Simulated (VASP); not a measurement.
# Zr (P-1) in VASP: further runs

Zr is run at these levels: PBE; tasks: single point.

Program: VASP 6.6.1. These are calculated values, not measurements. Logs are shortened: lines on timing, memory, paths and dates and some standing lists are left out, and cuts for length are marked.

## (1) The cell of the first run

The typed cell holds 2 atoms: a = 3.291 Å, b = 3.297 Å, c = 5.259 Å, α = 90.67°, β = 90.49°, γ = 120.41°.

## (2) Single point, PBE

Contents of INCAR:

```
SYSTEM = Zr
ALGO = Normal ; EDIFF = 1E-6
ENCUT = 500 ; GGA = PE
GGA_COMPAT = .FALSE. ; ISIF = 2
ISMEAR = 1 ; LASPH = .TRUE.
LCHARG = .FALSE. ; LREAL = .FALSE.
LWAVE = .FALSE. ; NBANDS = 19
NELM = 120 ; PREC = Accurate
SIGMA = 0.15
```

Contents of KPOINTS:

```
k-points
0
G
  8 8 4
  0 0 0
```

Contents of POSCAR:

```
Zr
1.0
    3.2909890000     -0.0137680000     -0.0140450000
   -1.6574180000      2.8502880000     -0.0193030000
   -0.0224810000     -0.0486560000      5.2587360000
Zr
2
Direct
    0.3159670000      0.6525740000      0.2593240000
    0.6823440000      0.3525400000      0.7450970000
```

Potentials or basis: VASP PAW PBE potentials, release 64 (Zr_sv).

Launch:

```bash
cat potpaw_PBE.64/Zr_sv/POTCAR > POTCAR
mpirun -np 1 vasp_std > vasp.out
```

OUTCAR:

```text
SYSTEM = Zr
   EDIFF = 1E-6
   ENCUT = 500
   GGA = PE
   ISIF = 2
   ISMEAR = 1
   LASPH = .TRUE.
   LREAL = .FALSE.
   NELM = 120
   PREC = Accurate

 ion  position               nearest neighbor table
   1  0.316  0.653  0.259-   2 3.15   2 3.19   2 3.21   2 3.22   2 3.31   2 3.39
   2  0.682  0.353  0.745-   1 3.15   1 3.19   1 3.21   1 3.22   1 3.31   1 3.39

  LATTYP: Found a triclinic cell.
 ALAT       =     3.2734556682
 B/A-ratio  =     1.0053741680
 C/A-ratio  =     1.6065618941
 COS(alpha) =     0.0085033943
 COS(beta)  =     0.0203371272
 COS(gamma) =     0.4954451240

  Lattice vectors:

 A1 = (   1.6335710000,   2.8365200000,  -0.0333480000)
 A2 = (   3.2909890000,  -0.0137680000,  -0.0140450000)
 A3 = (   0.0224810000,   0.0486560000,  -5.2587360000)

Analysis of symmetry for initial positions (statically):
=====================================================================
 Subroutine PRICEL returns:
 Original cell was already a primitive cell.

 Routine SETGRP: Setting up the symmetry group for a
 triclinic supercell.

 Subroutine GETGRP returns: Found  2 space group operations
 (whereof  1 operations were pure point group operations)
 out of a pool of  2 trial point group operations.

The static configuration has the point symmetry C_1 .
 The point group associated with its full space group is S_2 .

Analysis of symmetry for dynamics (positions and initial velocities):
=====================================================================
 Subroutine PRICEL returns:
 Original cell was already a primitive cell.

 Routine SETGRP: Setting up the symmetry group for a
 triclinic supercell.

 Subroutine GETGRP returns: Found  2 space group operations
 (whereof  1 operations were pure point group operations)
 out of a pool of  2 trial point group operations.

The dynamic configuration has the point symmetry C_1 .
 The point group associated with its full space group is S_2 .

 Subroutine INISYM returns: Found  2 space group operations
 (whereof  1 operations are pure point group operations),
 and found     1 'primitive' translations

----------------------------------------------------------------------------------------

                                     Primitive cell

  volume of cell :      49.2032

  direct lattice vectors                    reciprocal lattice vectors
     3.290989000 -0.013768000 -0.014045000     0.304613693  0.177150167  0.002941285
    -1.657418000  2.850288000 -0.019303000     0.001485384  0.351727560  0.003260679
    -0.022481000 -0.048656000  5.258736000     0.000819013  0.001764202  0.190179589

  length of vectors
     3.291047769  3.297203166  5.259009139     0.352392302  0.351745810  0.190189535

  position of ions in fractional coordinates (direct lattice)
     0.315967000  0.652574000  0.259324000
     0.682344000  0.352540000  0.745097000

  ion indices of the primitive-cell ions
   primitive index   ion index
                 1           1
                 2           2

----------------------------------------------------------------------------------------

 KPOINTS: k-points

Automatic generation of k-mesh.
 Grid dimensions read from file:
 generate k-points for:    8    8    4

 Generating k-lattice:

  Cartesian coordinates                     Fractional coordinates (reciprocal lattice)
     0.038076712  0.022143771  0.000367661     0.125000000 -0.000000000  0.000000000
     0.000185673  0.043965945  0.000407585    -0.000000000  0.125000000  0.000000000
     0.000204753  0.000441050  0.047544897     0.000000000 -0.000000000  0.250000000

  Length of vectors
     0.044049038  0.043968226  0.047547384

  Shift w.r.t. Gamma in fractional coordinates (k-lattice)
     0.000000000  0.000000000  0.000000000

 Subroutine IBZKPT returns following result:
 ===========================================

 Found    132 irreducible k-points:

 Following reciprocal coordinates:
            Coordinates               Weight
  0.000000  0.000000  0.000000      1.000000
  0.125000  0.000000  0.000000      2.000000
  0.250000  0.000000  0.000000      2.000000
  0.375000 -0.000000  0.000000      2.000000
  0.500000  0.000000  0.000000      1.000000
  0.000000  0.125000  0.000000      2.000000
[... 16 lines left out ...]
  0.125000  0.375000  0.000000      2.000000
  0.250000  0.375000 -0.000000      2.000000
 [... further k-points ...]
   k-points           NKPTS =    132   k-points in BZ     NKDIM =    132   number of bands    NBANDS=     19
   number of dos      NEDOS =    301   number of ions     NIONS =      2
   total plane-waves  NPLWV =  23040
   dimension x,y,z NGX =    24 NGY =   24 NGZ =   40
   dimension x,y,z NGXF=    48 NGYF=   48 NGZF=   80
   ions per type =               2
   NGX,Y,Z   is equivalent  to a cutoff of  12.12, 12.10, 12.64 a.u.
   NGXF,Y,Z  is equivalent  to a cutoff of  24.25, 24.20, 25.29 a.u.
 SYSTEM =  Zr
   PREC   = accura    normal or accurate (medium, high low for compatibility)
   ISTART =      0    job   : 0-new  1-cont  2-samecut
   ICHARG =      2    charge: 1-file 2-atom 10-const
   ISPIN  =      1    spin polarized calculation?
   LNONCOLLINEAR =      F non collinear calculations
   LSORBIT =      F    spin-orbit coupling
   LASPH  =      T    aspherical Exc in radial PAW
   ENCUT  =  500.0 eV  36.75 Ry    6.06 a.u.   6.00  6.01  9.59*2*pi/ulx,y,z
   NELM   =    120;   NELMIN=  2; NELMDL= -5     # of ELM steps
   EDIFF  = 0.1E-05   stopping-criterion for ELM
   LREAL  =      F    real-space projection
   EDIFFG = 0.1E-04   stopping-criterion for IOM
   NSW    =      0    number of steps for IOM
   IBRION =     -1    ionic relax: 0-MD 1-quasi-New 2-CG
   NFREE  =      0    steps in history (QN), initial steepest desc. (CG)
   ISIF   =      2    stress and relaxation
   ISYM   =      2    0-nonsym 1-usesym 2-fastsym
   POTIM  = 0.5000    time-step for ionic-motion
   TEBEG  =    0.0;   TEEND  =   0.0 temperature during run
   PSTRESS=    0.0 pullay stress
   NELECT =      24.0000    total number of electrons
   NUPDOWN=      -1.0000    fix difference up-down
   EMIN   =  10.00;   EMAX   =-10.00  energy-range for DOS
   EFERMI =   0.00;   METHOD = LEGACY
   ISMEAR =     1;   SIGMA  =   0.15  broadening in eV -4-tet -1-fermi 0-gaus
   EFERMI_NEDOS =   21; number of points for ismear=-14 and -15
   IALGO  =     38    algorithm
   IMIX   =      4    mixing-type and parameters
     AMIX     =   0.40;   BMIX     =  1.00
     AMIX_MAG =   1.60;   BMIX_MAG =  1.00
  volume/ion in A,a.u.               =      24.60       166.02
  Fermi-wavevector in a.u.,A,eV,Ry     =   1.288687  2.435265 22.595385  1.660714
  Thomas-Fermi vector in A             =   2.420626
   LORBIT       =      0    0 simple, 1 ext, 2 COOP (PROOUT), +10 PAW based schemes
   GGA     = PE    functional components
   LHFCALC =     F    Hartree Fock is set to
   AEXX    =    0.0000 exact exchange contribution
   IVDW    =     0    specifies the selected vdW correction
   LEPSILON=     F    determine dielectric tensor
   LRPA    =     F    only Hartree local field effects (RPA)
 non-spin polarized calculation
 Methfessel and Paxton  Order N= 1 SIGMA  =   0.15
  energy-cutoff  :      500.00
  volume of cell :       49.20
 maximum number of plane-waves:      1269
   NGX = 11   NGY = 13   NGZ = 19

 number of electron      24.0000000 magnetization

 Free energy of the ion-electron system (eV)
  ---------------------------------------------------
  ext. energy  EPLUGINS =         0.00000000
  ---------------------------------------------------
  free energy    TOTEN  =       -17.00191535 eV

  energy without entropy =      -17.00491882  energy(sigma->0) =      -17.00291650

 E-fermi :   8.4254     XC(G=0): -10.8328

 val. band max:        8.4197968422   @ k =   0.3750   0.2500   0.5000
 cond. band min:       8.4294708228   @ k =  -0.3750  -0.3750   0.2500
 fundamental gap:      0.0096739805
 Fermi energy:         8.4254228676

 k-point     1 :       0.0000    0.0000    0.0000
  band No.  band energies     occupation
      1     -40.5674      2.00000
      2     -40.4430      2.00000
      3     -18.9992      2.00000
      4     -18.2754      2.00000
      5     -18.2476      2.00000
      6     -18.1575      2.00000
[... 11 lines left out ...]
     18      10.6875     -0.00000
     19      12.3065      0.00000

 k-point     2 :       0.1250    0.0000    0.0000
  band No.  band energies     occupation
      1     -40.5529      2.00000
      2     -40.4376      2.00000
      3     -18.9576      2.00000
      4     -18.3570      2.00000
      5     -18.2829      2.00000
      6     -18.2211      2.00000
[... 11 lines left out ...]
     18      10.3562     -0.00000
     19      12.6109      0.00000

 k-point     3 :       0.2500    0.0000    0.0000
  band No.  band energies     occupation
      1     -40.5160      2.00000
      2     -40.4262      2.00000
      3     -18.8447      2.00000
      4     -18.5605      2.00000
      5     -18.4310      2.00000
      6     -18.3518      2.00000
[... 11 lines left out ...]
     18      11.1461     -0.00000
     19      13.0024      0.00000

 k-point     4 :       0.3750   -0.0000    0.0000
  band No.  band energies     occupation
      1     -40.4731      2.00000
      2     -40.4204      2.00000
      3     -18.7651      2.00000
      4     -18.7037      2.00000
      5     -18.6157      2.00000
      6     -18.4151      2.00000
[... 407 lines left out ...]
     18      12.5278      0.00000
     19      13.3247      0.00000

 k-point    23 :       0.1250    0.3750    0.0000
  band No.  band energies     occupation
      1     -40.4632      2.00000
      2     -40.4115      2.00000
      3     -18.8092      2.00000
      4     -18.7120      2.00000
      5     -18.6252      2.00000
      6     -18.4767      2.00000
[... 11 lines left out ...]
     18      13.1069      0.00000
     19      13.8747      0.00000

 k-point    24 :       0.2500    0.3750   -0.0000
  band No.  band energies     occupation
      1     -40.4456      2.00000
      2     -40.4158      2.00000
      3     -18.7624      2.00000
      4     -18.6514      2.00000
      5     -18.5917      2.00000
      6     -18.5542      2.00000
[... 11 lines left out ...]
     18      12.8659      0.00000
     19      14.3466      0.00000

 [... further k-points ...]

------------------------ aborting loop because EDIFF is reached ----------------------------------------

  FORCE on cell =-STRESS in cart. coord.  units (eV):
  Direction    XX          YY          ZZ          XY          YZ          ZX
  --------------------------------------------------------------------------------------
  -------------------------------------------------------------------------------------
  Total       -1.0941991     -1.3248121     -1.3690911      0.2551309      0.1556538      0.0709429
  in kB      -35.6298056    -43.1391325    -44.5809633      8.3076876      5.0684704      2.3100736
  external PRESSURE =     -41.1166338 kB  Pullay stress =       0.0000000 kB

 VOLUME and BASIS-vectors are now :
 -----------------------------------------------------------------------------
  energy-cutoff  :      500.00
  volume of cell :       49.20
      direct lattice vectors                 reciprocal lattice vectors
     3.290989000 -0.013768000 -0.014045000     0.304613693  0.177150167  0.002941285
    -1.657418000  2.850288000 -0.019303000     0.001485384  0.351727560  0.003260679
    -0.022481000 -0.048656000  5.258736000     0.000819013  0.001764202  0.190179589

 POSITION                                       TOTAL-FORCE (eV/Angst)
 -----------------------------------------------------------------------------------
     -0.04757      1.84306      1.34668         0.068816      0.094962     -0.264187
      1.64453      0.95919      3.90188        -0.068816     -0.094962      0.264187
 -----------------------------------------------------------------------------------
    total drift:                               -0.000002      0.000001     -0.000004

  FREE ENERGIE OF THE ION-ELECTRON SYSTEM (eV)
  ---------------------------------------------------
  free  energy   TOTEN  =       -17.0019153451 eV

  energy  without entropy=      -17.0049188163  energy(sigma->0) =      -17.00291650
```

Run time: 2.1 min. Hardware: 1 thread of Intel Xeon 8481C, shared host; peak memory 0.22 GiB.

Results:

| Quantity | Value |
| --- | --- |
| Free energy | -17.0019 eV |
| Pressure | -4.1 GPa |
| Largest force | 0.289 eV/Å |
| Band gap on the k mesh | zero (bands 12 and 13 overlap by 0.98 eV) |

Forces in eV/Å, atoms in the order of the input:
```
Zr   0.069  0.095 -0.264
Zr  -0.069 -0.095  0.264
```

Stress tensor (GPa, compression positive):
```
-3.56  0.83  0.23
 0.83 -4.31  0.51
 0.23  0.51 -4.46
```

Levels at points of the mesh, in eV from the Fermi level:
| k point | band 9 | band 10 | band 11 | band 12 | band 13 | band 14 | band 15 | band 16 |
| --- | --- | --- | --- | --- | --- | --- | --- | --- |
| (0.00, 0.00, 0.00) | -5.58 | -2.93 | 0.72 | 0.74 | 0.89 | 1.06 | 1.33 | 1.51 |
| (0.50, 0.00, 0.00) | -2.42 | -2.35 | -1.87 | -0.37 | 0.37 | 0.53 | 1.29 | 4.52 |
| (0.00, 0.50, 0.00) | -2.57 | -2.43 | -2.14 | -0.26 | 0.46 | 0.99 | 1.41 | 4.62 |
| (0.50, 0.50, 0.00) | -2.47 | -2.41 | -2.01 | -0.36 | 0.56 | 0.68 | 1.27 | 4.55 |
| (0.00, 0.00, 0.50) | -3.99 | -3.92 | -0.26 | 0.25 | 0.64 | 0.67 | 0.81 | 0.83 |
| (0.50, 0.00, 0.50) | -2.80 | -2.77 | -1.13 | -0.83 | 1.37 | 1.54 | 1.87 | 2.28 |
| (0.00, 0.50, 0.50) | -2.73 | -2.64 | -1.12 | -0.96 | 1.34 | 1.45 | 1.89 | 2.24 |
| (0.50, 0.50, 0.50) | -2.78 | -2.72 | -1.16 | -0.89 | 1.34 | 1.39 | 1.96 | 2.39 |

Caveat: the cell stands under tension.

## (3) Single point, PBE

Contents of INCAR:

```
ALGO = Normal
EDIFF = 1E-6
ENCUT = 500
GGA = PE
GGA_COMPAT = False
ISIF = 2
ISMEAR = 1
LASPH = True
LCHARG = True
LELF = True
LREAL = False
LVHAR = True
LWAVE = False
NBANDS = 19
NELM = 120
PREC = Accurate
SIGMA = 0.15
```

Contents of KPOINTS:

```
k-points
0
Gamma
  8 8 4
```

POSCAR is that of step 2.

Potentials or basis: VASP PAW PBE potentials, release 64 (Zr_sv).

Launch:

```bash
cat potpaw_PBE.64/Zr_sv/POTCAR > POTCAR
mpirun -np 1 vasp_std > vasp.out
```

It took 1.9 min on 1 thread of Intel Xeon 8481C, shared host; peak memory 0.22 GiB.

It converged, with:

| Property | Result |
| --- | --- |
| Free energy | -17.0019 eV |
| Pressure | -4.1 GPa |
| Largest force | 0.289 eV/Å |
| Band gap on the k mesh | zero (bands 12 and 13 overlap by 0.98 eV) |

Forces in eV/Å, atoms in the order of the input:
```
Zr   0.069  0.095 -0.264
Zr  -0.069 -0.095  0.264
```

Stress tensor (GPa, compression positive):
```
-3.56  0.83  0.23
 0.83 -4.31  0.51
 0.23  0.51 -4.46
```

Levels at points of the mesh, in eV from the Fermi level:
```tsv
k point	band 10	band 11	band 12	band 13	band 14	band 15
(0.00, 0.00, 0.00)	-2.93	0.72	0.74	0.89	1.06	1.33
(0.50, 0.00, 0.00)	-2.35	-1.87	-0.37	0.37	0.53	1.29
(0.00, 0.50, 0.00)	-2.43	-2.14	-0.26	0.46	0.99	1.41
(0.50, 0.50, 0.00)	-2.41	-2.01	-0.36	0.56	0.68	1.27
(0.00, 0.00, 0.50)	-3.92	-0.26	0.25	0.64	0.67	0.81
(0.50, 0.00, 0.50)	-2.77	-1.13	-0.83	1.37	1.54	1.87
(0.00, 0.50, 0.50)	-2.64	-1.12	-0.96	1.34	1.45	1.89
(0.50, 0.50, 0.50)	-2.72	-1.16	-0.89	1.34	1.39	1.96
```

Caveat: the cell stands under tension.
